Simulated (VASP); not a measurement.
# Ti (P6_3/mmc) in VASP: further runs

Runs on Ti. Level: LDA. Tasks: single point.

Program: VASP 6.6.1. These are calculated values, not measurements. Logs are shortened: lines on timing, memory, paths and dates and some standing lists are left out, and cuts for length are marked.

**1. The cell of the first run**

It takes space group P6_3/mmc (No. 194, hexagonal). The conventional cell has a = 2.950 Å, b = 2.950 Å, c = 4.686 Å, α = 90.00°, β = 90.00°, γ = 120.00°. Ti (site symmetry -6m2) has 12 Ti at 2.90 to 2.95 Å within 3.8 Å.

**2. Single point, LDA**

Contents of INCAR:

```
PREC = Accurate ; ENCUT = 500
EDIFF = 1E-6 ; ISMEAR = 0
SIGMA = 0.1 ; LREAL = False
LASPH = True ; NELM = 120
ALGO = Normal ; ISIF = 2
LWAVE = False ; LCHARG = False
GGA = CA ; NBANDS = 19
GGA_COMPAT = False
```

Contents of KPOINTS:

```
Automatic mesh
0
Gamma
  9 9 4
```

Contents of POSCAR:

```
Ti
1.0
    2.9499978604      0.0000000000      0.0000000000
   -1.4749989302      2.5547730882      0.0000000000
    0.0000000000      0.0000000000      4.6860000000
Ti
2
Direct
    0.3333333333      0.6666666667      0.2500000000
    0.6666666667      0.3333333333      0.7500000000
```

Potentials or basis: VASP PAW LDA potentials, release 64 (Ti_sv).

Command:

```bash
$ cat potpaw_LDA.64/Ti_sv/POTCAR > POTCAR
$ mpirun -np 1 vasp_std > vasp.out
```

OUTCAR:

```text
PREC = Accurate
   ENCUT = 500
   EDIFF = 1E-6
   ISMEAR = 0
   LREAL = False
   LASPH = True
   NELM = 120
   ISIF = 2
   GGA = CA

 ion  position               nearest neighbor table
   1  0.333  0.667  0.250-   2 2.90   2 2.90   2 2.90   2 2.90   2 2.90   2 2.90
   2  0.667  0.333  0.750-   1 2.90   1 2.90   1 2.90   1 2.90   1 2.90   1 2.90

  LATTYP: Found a hexagonal cell.
 ALAT       =     2.9499978604
 C/A-ratio  =     1.5884757284

  Lattice vectors:

 A1 = (   2.9499978604,   0.0000000000,   0.0000000000)
 A2 = (  -1.4749989302,   2.5547730882,   0.0000000000)
 A3 = (   0.0000000000,   0.0000000000,   4.6860000000)

Analysis of symmetry for initial positions (statically):
=====================================================================
 Subroutine PRICEL returns:
 Original cell was already a primitive cell.

 Routine SETGRP: Setting up the symmetry group for a
 hexagonal supercell.

 Subroutine GETGRP returns: Found 24 space group operations
 (whereof 12 operations were pure point group operations)
 out of a pool of 24 trial point group operations.

The static configuration has the point symmetry D_3d.
 The point group associated with its full space group is D_6h.

Analysis of symmetry for dynamics (positions and initial velocities):
=====================================================================
 Subroutine PRICEL returns:
 Original cell was already a primitive cell.

 Routine SETGRP: Setting up the symmetry group for a
 hexagonal supercell.

 Subroutine GETGRP returns: Found 24 space group operations
 (whereof 12 operations were pure point group operations)
 out of a pool of 24 trial point group operations.

The dynamic configuration has the point symmetry D_3d.
 The point group associated with its full space group is D_6h.

 Subroutine INISYM returns: Found 24 space group operations
 (whereof 12 operations are pure point group operations),
 and found     1 'primitive' translations

----------------------------------------------------------------------------------------

                                     Primitive cell

  volume of cell :      35.3164

  direct lattice vectors                    reciprocal lattice vectors
     2.949997860  0.000000000  0.000000000     0.338983297  0.195712098  0.000000000
    -1.474998930  2.554773088  0.000000000     0.000000000  0.391424195  0.000000000
     0.000000000  0.000000000  4.686000000     0.000000000  0.000000000  0.213401622

  length of vectors
     2.949997860  2.949997860  4.686000000     0.391424195  0.391424195  0.213401622

  position of ions in fractional coordinates (direct lattice)
     0.333333333  0.666666667  0.250000000
     0.666666667  0.333333333  0.750000000

  ion indices of the primitive-cell ions
   primitive index   ion index
                 1           1
                 2           2

----------------------------------------------------------------------------------------

 KPOINTS: Automatic mesh

Automatic generation of k-mesh.
 Grid dimensions read from file:
 generate k-points for:    9    9    4

 Generating k-lattice:

  Cartesian coordinates                     Fractional coordinates (reciprocal lattice)
     0.037664811  0.021745789  0.000000000     0.111111111  0.000000000  0.000000000
     0.000000000  0.043491577  0.000000000     0.000000000  0.111111111  0.000000000
     0.000000000  0.000000000  0.053350405     0.000000000  0.000000000  0.250000000

  Length of vectors
     0.043491577  0.043491577  0.053350405

  Shift w.r.t. Gamma in fractional coordinates (k-lattice)
     0.000000000  0.000000000  0.000000000

 Subroutine IBZKPT returns following result:
 ===========================================

 Found     36 irreducible k-points:

 Following reciprocal coordinates:
            Coordinates               Weight
  0.000000  0.000000  0.000000      1.000000
  0.111111 -0.000000  0.000000      6.000000
  0.222222 -0.000000  0.000000      6.000000
  0.333333 -0.000000  0.000000      6.000000
  0.444444 -0.000000  0.000000      6.000000
  0.111111  0.111111  0.000000      6.000000
[... 16 lines left out ...]
  0.333333  0.222222  0.250000     24.000000
  0.333333  0.333333  0.250000      4.000000
 [... further k-points ...]
   k-points           NKPTS =     36   k-points in BZ     NKDIM =     36   number of bands    NBANDS=     19
   number of dos      NEDOS =    301   number of ions     NIONS =      2
   total plane-waves  NPLWV =  20736
   dimension x,y,z NGX =    24 NGY =   24 NGZ =   36
   dimension x,y,z NGXF=    48 NGYF=   48 NGZF=   72
   ions per type =               2
   NGX,Y,Z   is equivalent  to a cutoff of  13.53, 13.53, 12.77 a.u.
   NGXF,Y,Z  is equivalent  to a cutoff of  27.05, 27.05, 25.54 a.u.
 SYSTEM =  unknown system
   PREC   = accura    normal or accurate (medium, high low for compatibility)
   ISTART =      0    job   : 0-new  1-cont  2-samecut
   ICHARG =      2    charge: 1-file 2-atom 10-const
   ISPIN  =      1    spin polarized calculation?
   LNONCOLLINEAR =      F non collinear calculations
   LSORBIT =      F    spin-orbit coupling
   LASPH  =      T    aspherical Exc in radial PAW
   ENCUT  =  500.0 eV  36.75 Ry    6.06 a.u.   5.38  5.38  8.54*2*pi/ulx,y,z
   NELM   =    120;   NELMIN=  2; NELMDL= -5     # of ELM steps
   EDIFF  = 0.1E-05   stopping-criterion for ELM
   LREAL  =      F    real-space projection
   EDIFFG = 0.1E-04   stopping-criterion for IOM
   NSW    =      0    number of steps for IOM
   IBRION =     -1    ionic relax: 0-MD 1-quasi-New 2-CG
   NFREE  =      0    steps in history (QN), initial steepest desc. (CG)
   ISIF   =      2    stress and relaxation
   ISYM   =      2    0-nonsym 1-usesym 2-fastsym
   POTIM  = 0.5000    time-step for ionic-motion
   TEBEG  =    0.0;   TEEND  =   0.0 temperature during run
   PSTRESS=    0.0 pullay stress
   NELECT =      24.0000    total number of electrons
   NUPDOWN=      -1.0000    fix difference up-down
   EMIN   =  10.00;   EMAX   =-10.00  energy-range for DOS
   EFERMI =   0.00;   METHOD = LEGACY
   ISMEAR =     0;   SIGMA  =   0.10  broadening in eV -4-tet -1-fermi 0-gaus
   EFERMI_NEDOS =   21; number of points for ismear=-14 and -15
   IALGO  =     38    algorithm
   IMIX   =      4    mixing-type and parameters
     AMIX     =   0.40;   BMIX     =  1.00
     AMIX_MAG =   1.60;   BMIX_MAG =  1.00
  volume/ion in A,a.u.               =      17.66       119.16
  Fermi-wavevector in a.u.,A,eV,Ry     =   1.439306  2.719894 28.185854  2.071602
  Thomas-Fermi vector in A             =   2.558176
   LORBIT       =      0    0 simple, 1 ext, 2 COOP (PROOUT), +10 PAW based schemes
   GGA     = CA    functional components
   LHFCALC =     F    Hartree Fock is set to
   AEXX    =    0.0000 exact exchange contribution
   IVDW    =     0    specifies the selected vdW correction
   LEPSILON=     F    determine dielectric tensor
   LRPA    =     F    only Hartree local field effects (RPA)
 non-spin polarized calculation
 Gauss-broadening in eV      SIGMA  =   0.10
  energy-cutoff  :      500.00
  volume of cell :       35.32
 maximum number of plane-waves:       929
 NGX is ok and might be reduce to    24

 number of electron      24.0000001 magnetization

 Free energy of the ion-electron system (eV)
  ---------------------------------------------------
  ext. energy  EPLUGINS =         0.00000000
  ---------------------------------------------------
  free energy    TOTEN  =       -17.00860768 eV

  energy without entropy =      -16.99929847  energy(sigma->0) =      -17.00395308

 E-fermi :   7.8847     XC(G=0): -11.7052

 val. band max:        7.8308325595   @ k =   0.1111   0.1111   0.2500
 cond. band min:       7.8928535046   @ k =   0.2222   0.2222   0.5000
 fundamental gap:      0.0620209451
 Fermi energy:         7.8846975921

 k-point     1 :       0.0000    0.0000    0.0000
  band No.  band energies     occupation
      1     -48.2728      2.00000
      2     -48.1389      2.00000
      3     -25.2345      2.00000
      4     -24.6033      2.00000
      5     -24.6033      2.00000
      6     -24.5442      2.00000
[... 11 lines left out ...]
     18       9.4767      0.00000
     19      10.9731      0.00000

 k-point     2 :       0.1111   -0.0000    0.0000
  band No.  band energies     occupation
      1     -48.2609      2.00000
      2     -48.1341      2.00000
      3     -25.2083      2.00000
      4     -24.6570      2.00000
      5     -24.6210      2.00000
      6     -24.5612      2.00000
[... 11 lines left out ...]
     18       9.3472      0.00000
     19      11.0635      0.00000

 k-point     3 :       0.2222   -0.0000    0.0000
  band No.  band energies     occupation
      1     -48.2297      2.00000
      2     -48.1232      2.00000
      3     -25.1364      2.00000
      4     -24.7943      2.00000
      5     -24.6973      2.00000
      6     -24.6638      2.00000
[... 11 lines left out ...]
     18       9.9228      0.00000
     19      11.2173      0.00000

 k-point     4 :       0.3333   -0.0000    0.0000
  band No.  band energies     occupation
      1     -48.1909      2.00000
      2     -48.1139      2.00000
      3     -25.0382      2.00000
      4     -24.9522      2.00000
      5     -24.8450      2.00000
      6     -24.7102      2.00000
[... 407 lines left out ...]
     18      11.2202      0.00000
     19      11.7916      0.00000

 k-point    23 :       0.3333    0.2222    0.2500
  band No.  band energies     occupation
      1     -48.1403      2.00000
      2     -48.1190      2.00000
      3     -25.0548      2.00000
      4     -24.9985      2.00000
      5     -24.8722      2.00000
      6     -24.7652      2.00000
[... 11 lines left out ...]
     18      11.3204      0.00000
     19      12.8307      0.00000

 k-point    24 :       0.3333    0.3333    0.2500
  band No.  band energies     occupation
      1     -48.1254      2.00000
      2     -48.1254      2.00000
      3     -24.9919      2.00000
      4     -24.9919      2.00000
      5     -24.9491      2.00000
      6     -24.7923      2.00000
[... 11 lines left out ...]
     18      10.9624      0.00000
     19      14.3397      0.00000

 [... further k-points ...]

------------------------ aborting loop because EDIFF is reached ----------------------------------------

  FORCE on cell =-STRESS in cart. coord.  units (eV):
  Direction    XX          YY          ZZ          XY          YZ          ZX
  --------------------------------------------------------------------------------------
  -------------------------------------------------------------------------------------
  Total       -2.1267253     -2.1267253     -2.4318043      0.0000000     -0.0000000      0.0000000
  in kB      -96.4818589    -96.4818589   -110.3221921      0.0000000     -0.0000000      0.0000000
  external PRESSURE =    -101.0953033 kB  Pullay stress =       0.0000000 kB

 VOLUME and BASIS-vectors are now :
 -----------------------------------------------------------------------------
  energy-cutoff  :      500.00
  volume of cell :       35.32
      direct lattice vectors                 reciprocal lattice vectors
     2.949997860  0.000000000  0.000000000     0.338983297  0.195712098  0.000000000
    -1.474998930  2.554773088  0.000000000     0.000000000  0.391424195  0.000000000
     0.000000000  0.000000000  4.686000000     0.000000000  0.000000000  0.213401622

 POSITION                                       TOTAL-FORCE (eV/Angst)
 -----------------------------------------------------------------------------------
     -0.00000      1.70318      1.17150         0.000000     -0.000000      0.000000
      1.47500      0.85159      3.51450        -0.000000      0.000000      0.000000
 -----------------------------------------------------------------------------------
    total drift:                               -0.000000      0.000000     -0.000000

  FREE ENERGIE OF THE ION-ELECTRON SYSTEM (eV)
  ---------------------------------------------------
  free  energy   TOTEN  =       -17.0086076809 eV

  energy  without entropy=      -16.9992984712  energy(sigma->0) =      -17.00395308
```

Wall time 32 s (1 thread of Intel Xeon 8481C, shared host); peak memory 0.15 GiB.

What came out:

| Quantity | Value |
| --- | --- |
| Free energy | -17.0086 eV |
| Pressure | -10.1 GPa |
| Band gap on the k mesh | zero (bands 12 and 13 overlap by 0.93 eV) |

Caveat: the cell stands under tension.

**3. Single point, LDA (15.83 Å³/atom)**

This run uses another cell than the first one, of 15.83 Å³/atom.

Contents of INCAR:

```
SYSTEM = Ti
ALGO = Fast ; EDIFF = 1E-6
ENCUT = 520 ; GGA = CA
ISIF = 2 ; ISMEAR = -1
LASPH = .TRUE. ; LCHARG = .TRUE.
LELF = .TRUE. ; LREAL = .FALSE.
LVHAR = .TRUE. ; LWAVE = .FALSE.
NBANDS = 19 ; NELM = 80
PREC = Accurate ; SIGMA = 0.15
```

Contents of KPOINTS:

```
k-points
0
G
  18 18 10
  0 0 0
```

Contents of POSCAR:

```
Ti
1.0
    2.8446349420      0.0000000000      0.0000000000
   -1.4223174710      2.4635261243      0.0000000000
    0.0000000000      0.0000000000      4.5182467924
Ti
2
Direct
    0.3333333333      0.6666666667      0.2500000000
    0.6666666667      0.3333333333      0.7500000000
```

Potentials or basis: VASP PAW LDA potentials, release 64 (Ti_sv).

Command:

```bash
$ cat potpaw_LDA.64/Ti_sv/POTCAR > POTCAR
$ mpirun -np 1 vasp_std > vasp.out
```

OUTCAR:

```text
SYSTEM = Ti
   EDIFF = 1E-6
   ENCUT = 520
   GGA = CA
   ISIF = 2
   ISMEAR = -1
   LASPH = .TRUE.
   LREAL = .FALSE.
   NELM = 80
   PREC = Accurate

 ion  position               nearest neighbor table
   1  0.333  0.667  0.250-   2 2.79   2 2.79   2 2.79   2 2.79   2 2.79   2 2.79
   2  0.667  0.333  0.750-   1 2.79   1 2.79   1 2.79   1 2.79   1 2.79   1 2.79

  LATTYP: Found a hexagonal cell.
 ALAT       =     2.8446349420
 C/A-ratio  =     1.5883397640

  Lattice vectors:

 A1 = (   2.8446349420,   0.0000000000,   0.0000000000)
 A2 = (  -1.4223174710,   2.4635261243,   0.0000000000)
 A3 = (   0.0000000000,   0.0000000000,   4.5182467924)

Analysis of symmetry for initial positions (statically):
=====================================================================
 Subroutine PRICEL returns:
 Original cell was already a primitive cell.

 Routine SETGRP: Setting up the symmetry group for a
 hexagonal supercell.

 Subroutine GETGRP returns: Found 24 space group operations
 (whereof 12 operations were pure point group operations)
 out of a pool of 24 trial point group operations.

The static configuration has the point symmetry D_3d.
 The point group associated with its full space group is D_6h.

Analysis of symmetry for dynamics (positions and initial velocities):
=====================================================================
 Subroutine PRICEL returns:
 Original cell was already a primitive cell.

 Routine SETGRP: Setting up the symmetry group for a
 hexagonal supercell.

 Subroutine GETGRP returns: Found 24 space group operations
 (whereof 12 operations were pure point group operations)
 out of a pool of 24 trial point group operations.

The dynamic configuration has the point symmetry D_3d.
 The point group associated with its full space group is D_6h.

 Subroutine INISYM returns: Found 24 space group operations
 (whereof 12 operations are pure point group operations),
 and found     1 'primitive' translations

[... 111 lines left out ...]
   IALGO  =     68    algorithm
   IMIX   =      4    mixing-type and parameters
     AMIX     =   0.40;   BMIX     =  1.00
     AMIX_MAG =   1.60;   BMIX_MAG =  1.00
  volume/ion in A,a.u.               =      15.83       106.84
  Fermi-wavevector in a.u.,A,eV,Ry     =   1.492659  2.820717 30.314213  2.228032
  Thomas-Fermi vector in A             =   2.605159
   LORBIT       =      0    0 simple, 1 ext, 2 COOP (PROOUT), +10 PAW based schemes
   GGA     = CA    functional components
   LHFCALC =     F    Hartree Fock is set to
   AEXX    =    0.0000 exact exchange contribution
   IVDW    =     0    specifies the selected vdW correction
   LEPSILON=     F    determine dielectric tensor
   LRPA    =     F    only Hartree local field effects (RPA)
 non-spin polarized calculation
 RMM-DIIS sequential band-by-band and
  energy-cutoff  :      520.00
  volume of cell :       31.66
 maximum number of plane-waves:       868
 NGX is ok and might be reduce to    24

 number of electron      24.0000005 magnetization

 Free energy of the ion-electron system (eV)
  ---------------------------------------------------
  ext. energy  EPLUGINS =         0.00000000
  ---------------------------------------------------
  free energy    TOTEN  =       -17.17846612 eV

  energy without entropy =      -17.00270462  energy(sigma->0) =      -17.09058537

 E-fermi :   9.0587     XC(G=0): -12.2353

 val. band max:        9.0447551735   @ k =   0.2778   0.2222   0.5000
 cond. band min:       9.0679898211   @ k =   0.2778   0.2778   0.3000
 fundamental gap:      0.0232346475
 Fermi energy:         9.0586537639

 k-point     1 :       0.0000    0.0000    0.0000
  band No.  band energies     occupation
      1     -46.9052      2.00000
      2     -46.6979      2.00000
      3     -23.9885      2.00000
      4     -23.1317      2.00000
      5     -23.1317      2.00000
      6     -23.0109      2.00000
[... 505 lines left out ...]
      6     -23.3642      2.00000
[... 11 lines left out ...]
     18      12.9937      0.00000
     19      13.8968      0.00000

 [... further k-points ...]

------------------------ aborting loop because EDIFF is reached ----------------------------------------

  FORCE on cell =-STRESS in cart. coord.  units (eV):
  Direction    XX          YY          ZZ          XY          YZ          ZX
  --------------------------------------------------------------------------------------
  -------------------------------------------------------------------------------------
  Total        0.2202573      0.2202573      0.2226396      0.0000000      0.0000000      0.0000000
  in kB       11.1451824     11.1451824     11.2657286      0.0000000      0.0000000      0.0000000
  external PRESSURE =      11.1853645 kB  Pullay stress =       0.0000000 kB

 VOLUME and BASIS-vectors are now :
 -----------------------------------------------------------------------------
  energy-cutoff  :      520.00
  volume of cell :       31.66
      direct lattice vectors                 reciprocal lattice vectors
     2.844634942  0.000000000  0.000000000     0.351538957  0.202961111  0.000000000
    -1.422317471  2.463526124  0.000000000     0.000000000  0.405922223  0.000000000
     0.000000000  0.000000000  4.518246792     0.000000000  0.000000000  0.221324785

 POSITION                                       TOTAL-FORCE (eV/Angst)
 -----------------------------------------------------------------------------------
     -0.00000      1.64235      1.12956         0.000000     -0.000000      0.000000
      1.42232      0.82118      3.38869        -0.000000      0.000000      0.000000
 -----------------------------------------------------------------------------------
    total drift:                               -0.000000      0.000000     -0.000000

  FREE ENERGIE OF THE ION-ELECTRON SYSTEM (eV)
  ---------------------------------------------------
  free  energy   TOTEN  =       -17.1784661233 eV

  energy  without entropy=      -17.0027046163  energy(sigma->0) =      -17.09058537
```

stdout:

```text
POSCAR found type information on POSCAR Ti
 POSCAR found :  1 types and       2 ions
 scaLAPACK will be used
 LDA part: xc-table for (Slater(with rela. corr.)+CA(PZ))
 , standard interpolation
 POSCAR, INCAR and KPOINTS ok, starting setup
 FFT: planning ... GRIDC
 FFT: planning ... GRID_SOFT
 FFT: planning ... GRID
 WAVECAR not read
 entering main loop
WARNING in EDDRMM: call to ZHEGV failed, returncode =   8  4     18
WARNING in EDDRMM: call to ZHEGV failed, returncode =   8  4     14
WARNING in EDDRMM: call to ZHEGV failed, returncode =   6  3      4
WARNING in EDDRMM: call to ZHEGV failed, returncode =   8  4      5
WARNING in EDDRMM: call to ZHEGV failed, returncode =   6  3     10
WARNING in EDDRMM: call to ZHEGV failed, returncode =   6  3      9
WARNING in EDDRMM: call to ZHEGV failed, returncode =   8  4     11
WARNING in EDDRMM: call to ZHEGV failed, returncode =   8  4     19
WARNING in EDDRMM: call to ZHEGV failed, returncode =   8  4     12
WARNING in EDDRMM: call to ZHEGV failed, returncode =   8  4      3
```

Wall time 5.6 min (1 thread of Intel Xeon 6975P-C (Granite Rapids), shared host); peak memory 0.21 GiB.

Results:

```
Free energy            : -17.1785 eV
Pressure               : 1.1 GPa
Band gap on the k mesh : zero (bands 12 and 13 overlap by 1.16 eV)
```

The gap in the log of VASP goes by the Fermi energy; the results here count the filled bands.